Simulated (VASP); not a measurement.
# InP (F-43m) in VASP: single point with PBE

Aim: the single point of InP with PBE.

All numbers are computed with VASP 6.6.1; they aren't measurements. Logs are shortened: lines on timing, memory, paths and dates and some standing lists are left out, and cuts for length are marked.

### Step 1. The cell of the first run

The structure is cubic, space group F-43m (No. 216). The conventional cell has a = 5.960 Å, b = 5.960 Å, c = 5.960 Å, α = 90.00°, β = 90.00°, γ = 90.00°. In (site symmetry -43m) has 4 P at 2.58 Å within 3.4 Å. P (site symmetry -43m) has 4 In at 2.58 Å within 3.4 Å.

### Step 2. Single point, PBE

INCAR

```
PREC = Accurate
ENCUT = 500
EDIFF = 1E-6
ISMEAR = 0
SIGMA = 0.02
LREAL = False
LASPH = True
NELM = 120
ALGO = Normal
ISIF = 2
LWAVE = False
LCHARG = False
GGA = PE
NBANDS = 16
GGA_COMPAT = False
```

KPOINTS

```
regular mesh
0
Gamma
  8 8 8
```

POSCAR

```
InP
1.0
    0.0000000000      2.9799785080      2.9799785080
    2.9799785080      0.0000000000      2.9799785080
    2.9799785080      2.9799785080      0.0000000000
In P
1 1
Direct
    0.0000000000      0.0000000000      0.0000000000
    0.2500000000      0.2500000000      0.2500000000
```

Potentials or basis: VASP PAW PBE potentials, release 64 (In_d, P).

On the command line:

```bash
> cat potpaw_PBE.64/In_d/POTCAR potpaw_PBE.64/P/POTCAR > POTCAR
> mpirun -np 1 vasp_std > vasp.out
```

OUTCAR:

```text
PREC = Accurate
   ENCUT = 500
   EDIFF = 1E-6
   ISMEAR = 0
   LREAL = False
   LASPH = True
   NELM = 120
   ISIF = 2
   GGA = PE

 ion  position               nearest neighbor table
   1  0.000  0.000  0.000-   2 2.58   2 2.58   2 2.58   2 2.58
   2  0.250  0.250  0.250-   1 2.58   1 2.58   1 2.58   1 2.58

  LATTYP: Found a face centered cubic cell.
 ALAT       =     5.9599570160

  Lattice vectors:

 A1 = (   0.0000000000,   2.9799785080,   2.9799785080)
 A2 = (   2.9799785080,   0.0000000000,   2.9799785080)
 A3 = (   2.9799785080,   2.9799785080,   0.0000000000)

Analysis of symmetry for initial positions (statically):
=====================================================================
 Subroutine PRICEL returns:
 Original cell was already a primitive cell.

 Routine SETGRP: Setting up the symmetry group for a
 face centered cubic supercell.

 Subroutine GETGRP returns: Found 24 space group operations
 (whereof 24 operations were pure point group operations)
 out of a pool of 48 trial point group operations.

The static configuration has the point symmetry T_d .

Analysis of symmetry for dynamics (positions and initial velocities):
=====================================================================
 Subroutine PRICEL returns:
 Original cell was already a primitive cell.

 Routine SETGRP: Setting up the symmetry group for a
 face centered cubic supercell.

 Subroutine GETGRP returns: Found 24 space group operations
 (whereof 24 operations were pure point group operations)
 out of a pool of 48 trial point group operations.

The dynamic configuration has the point symmetry T_d .

 Subroutine INISYM returns: Found 24 space group operations
 (whereof 24 operations are pure point group operations),
 and found     1 'primitive' translations

----------------------------------------------------------------------------------------

                                     Primitive cell

  volume of cell :      52.9260

  direct lattice vectors                    reciprocal lattice vectors
     0.000000000  2.979978508  2.979978508    -0.167786445  0.167786445  0.167786445
     2.979978508  0.000000000  2.979978508     0.167786445 -0.167786445  0.167786445
     2.979978508  2.979978508  0.000000000     0.167786445  0.167786445 -0.167786445

  length of vectors
     4.214326022  4.214326022  4.214326022     0.290614648  0.290614648  0.290614648

  position of ions in fractional coordinates (direct lattice)
[... 78 lines left out ...]
   NELM   =    120;   NELMIN=  2; NELMDL= -5     # of ELM steps
   EDIFF  = 0.1E-05   stopping-criterion for ELM
   LREAL  =      F    real-space projection
   EDIFFG = 0.1E-04   stopping-criterion for IOM
   NSW    =      0    number of steps for IOM
   IBRION =     -1    ionic relax: 0-MD 1-quasi-New 2-CG
   NFREE  =      0    steps in history (QN), initial steepest desc. (CG)
   ISIF   =      2    stress and relaxation
   ISYM   =      2    0-nonsym 1-usesym 2-fastsym
   POTIM  = 0.5000    time-step for ionic-motion
   TEBEG  =    0.0;   TEEND  =   0.0 temperature during run
   PSTRESS=    0.0 pullay stress
   NELECT =      18.0000    total number of electrons
   NUPDOWN=      -1.0000    fix difference up-down
   EMIN   =  10.00;   EMAX   =-10.00  energy-range for DOS
   EFERMI =   0.00;   METHOD = LEGACY
   ISMEAR =     0;   SIGMA  =   0.02  broadening in eV -4-tet -1-fermi 0-gaus
   EFERMI_NEDOS =   21; number of points for ismear=-14 and -15
   IALGO  =     38    algorithm
   IMIX   =      4    mixing-type and parameters
     AMIX     =   0.40;   BMIX     =  1.00
     AMIX_MAG =   1.60;   BMIX_MAG =  1.00
  volume/ion in A,a.u.               =      26.46       178.58
  Fermi-wavevector in a.u.,A,eV,Ry     =   1.142727  2.159441 17.766832  1.305825
  Thomas-Fermi vector in A             =   2.279424
   LORBIT       =      0    0 simple, 1 ext, 2 COOP (PROOUT), +10 PAW based schemes
   GGA     = PE    functional components
   LHFCALC =     F    Hartree Fock is set to
   AEXX    =    0.0000 exact exchange contribution
   IVDW    =     0    specifies the selected vdW correction
   LEPSILON=     F    determine dielectric tensor
   LRPA    =     F    only Hartree local field effects (RPA)
 non-spin polarized calculation
 Gauss-broadening in eV      SIGMA  =   0.02
  energy-cutoff  :      500.00
  volume of cell :       52.93
 maximum number of plane-waves:      1363
   NGX = 15   NGY = 15   NGZ = 15

 number of electron      18.0000005 magnetization

 Free energy of the ion-electron system (eV)
  ---------------------------------------------------
  ext. energy  EPLUGINS =         0.00000000
  ---------------------------------------------------
  free energy    TOTEN  =        -8.40624877 eV

  energy without entropy =       -8.40624877  energy(sigma->0) =       -8.40624877

 E-fermi :   4.7563     XC(G=0):  -9.0621

 val. band max:        4.6548725418   @ k =   0.0000   0.0000   0.0000
 cond. band min:       5.0923987392   @ k =   0.0000   0.0000   0.0000
 fundamental gap:      0.4375261975
 Fermi energy:         4.7562701459

 k-point     1 :       0.0000    0.0000    0.0000
  band No.  band energies     occupation
      1      -9.4409      2.00000
      2      -9.4409      2.00000
      3      -9.4409      2.00000
      4      -9.3125      2.00000
      5      -9.3125      2.00000
      6      -6.5304      2.00000
[... 433 lines left out ...]
      3      -9.3832      2.00000
      4      -9.3165      2.00000
      5      -9.3014      2.00000
      6      -4.6768      2.00000
[... 8 lines left out ...]
     15      15.2229      0.00000
     16      15.7942      0.00000

 [... further k-points ...]

------------------------ aborting loop because EDIFF is reached ----------------------------------------

  FORCE on cell =-STRESS in cart. coord.  units (eV):
  Direction    XX          YY          ZZ          XY          YZ          ZX
  --------------------------------------------------------------------------------------
  -------------------------------------------------------------------------------------
  Total       -0.0235259     -0.0235259     -0.0235259     -0.0000000     -0.0000000     -0.0000000
  in kB       -0.7121776     -0.7121776     -0.7121776     -0.0000000     -0.0000000     -0.0000000
  external PRESSURE =      -0.7121776 kB  Pullay stress =       0.0000000 kB

 VOLUME and BASIS-vectors are now :
 -----------------------------------------------------------------------------
  energy-cutoff  :      500.00
  volume of cell :       52.93
      direct lattice vectors                 reciprocal lattice vectors
     0.000000000  2.979978508  2.979978508    -0.167786445  0.167786445  0.167786445
     2.979978508  0.000000000  2.979978508     0.167786445 -0.167786445  0.167786445
     2.979978508  2.979978508  0.000000000     0.167786445  0.167786445 -0.167786445

 POSITION                                       TOTAL-FORCE (eV/Angst)
 -----------------------------------------------------------------------------------
      0.00000      0.00000      0.00000        -0.000000     -0.000000     -0.000000
      1.48999      1.48999      1.48999         0.000000      0.000000      0.000000
 -----------------------------------------------------------------------------------
    total drift:                               -0.000000     -0.000000     -0.000000

  FREE ENERGIE OF THE ION-ELECTRON SYSTEM (eV)
  ---------------------------------------------------
  free  energy   TOTEN  =        -8.4062487699 eV

  energy  without entropy=       -8.4062487699  energy(sigma->0) =       -8.40624877
```

stdout:

```text
POSCAR found type information on POSCAR InP
 POSCAR found :  2 types and       2 ions
 scaLAPACK will be used
 LDA part: xc-table for (Slater+PW92), standard interpolation
 POSCAR, INCAR and KPOINTS ok, starting setup
 FFT: planning ... GRIDC
 FFT: planning ... GRID_SOFT
 FFT: planning ... GRID
 WAVECAR not read
 entering main loop
```

Run time: 15 s. Hardware: 1 thread of Intel Xeon 8481C, shared host; peak memory 0.18 GiB.

Results:

| Property | Result |
| --- | --- |
| Free energy | -8.4062 eV |
| Pressure | -0.1 GPa |
| Band gap on the k mesh | 0.44 eV |

Levels at points of the mesh, in eV from the valence-band top:
```csv
k point,band 6,band 7,band 8,band 9,band 10,band 11,band 12,band 13
"(0.00, 0.00, 0.00)",-11.19,0.00,0.00,0.00,0.44,4.09,4.09,4.09
"(0.50, 0.00, 0.00)",-9.62,-5.47,-0.90,-0.90,1.38,4.80,4.80,6.99
"(0.50, 0.50, 0.00)",-9.02,-5.54,-2.16,-2.16,1.85,2.26,8.91,9.26
```

Caveat: semilocal functionals underestimate gaps, and a narrow one can read as zero; spin-orbit coupling is left out, which moves the levels of the heavy elements.
